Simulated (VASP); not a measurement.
CmSb: single point with PBEsol

Crystal: CmSb.

```
Cm Sb
1.0
     2.17443    1.25541    3.56386
    -2.17443    1.25541    3.56386
     0.00000   -2.51082    3.56386
Cm Sb
1 1
Direct
  0.50000 0.50000 0.50000
  0.00000 0.00000 0.00000
```

```json
{"Program": "VASP 6.6.1", "Task": "single point", "Functional": "PBEsol", "Potentials or basis": "VASP PAW PBE potentials, release 64 (Cm, Sb)", "Cutoff": "520 eV", "k mesh": "8 × 8 × 8", "Occupations": "gaussian, width 0.05 eV", "Spin": "collinear spin", "Starting moments": "[7.42, 0.0] μB"}
```

```
Pressure                                              : 0.9 GPa
Band gap on the k mesh                                : zero (filled and empty bands overlap)
Net moment                                            : 6.96 μB per cell
Site moments                                          : Cm +6.73; Sb -0.08 μB
Valence electrons inside the program's atomic spheres : Cm 16.14; Sb 2.59
```

Stress tensor (GPa, compression positive):
```
0.94 0.00 0.00
0.00 0.94 0.00
0.00 0.00 0.84
```

Levels at points of the mesh, in eV from the Fermi level:
Spin up:
| k point | band 13 | band 14 | band 15 | band 16 | band 17 | band 18 |
| --- | --- | --- | --- | --- | --- | --- |
| (0.00, 0.00, 0.00) | 0.72 | 0.75 | 0.75 | 1.42 | 1.44 | 1.44 |
| (0.50, 0.00, 0.00) | -2.61 | -2.24 | -2.22 | 3.08 | 3.13 | 3.13 |
| (0.50, 0.50, 0.00) | -2.48 | -1.03 | -0.01 | 0.01 | 2.02 | 2.79 |
| (0.50, 0.50, 0.50) | -2.62 | -2.21 | -2.21 | 3.10 | 3.10 | 3.10 |
Spin down:
| k point | band 4 | band 5 | band 6 | band 7 | band 8 | band 9 | band 10 | band 11 | band 12 | band 13 |
| --- | --- | --- | --- | --- | --- | --- | --- | --- | --- | --- |
| (0.00, 0.00, 0.00) | -19.16 | -10.16 | -0.50 | -0.48 | -0.48 | 0.76 | 1.18 | 1.18 | 1.18 | 1.59 |
| (0.50, 0.00, 0.00) | -19.17 | -8.14 | -4.50 | -1.89 | -1.87 | 0.69 | 0.87 | 0.87 | 1.06 | 1.06 |
| (0.50, 0.50, 0.00) | -19.26 | -8.99 | -2.14 | -0.85 | -0.83 | -0.35 | 0.95 | 1.00 | 1.01 | 1.14 |
| (0.50, 0.50, 0.50) | -19.17 | -8.14 | -4.50 | -1.85 | -1.85 | 0.69 | 0.87 | 0.87 | 1.06 | 1.06 |

It took 7 min on 1 thread of Intel(R) Xeon(R) Platinum 8259CL CPU @ 2.50GHz (Skylake/Cascade Lake) (shared host), peak memory 0.33 GiB.

Caveat: the magnetic or orbital state may not be the lowest; the PAW data sets were made with another functional, which shifts forces and pressure a little; spin-orbit coupling is left out, which moves the levels of the heavy elements.
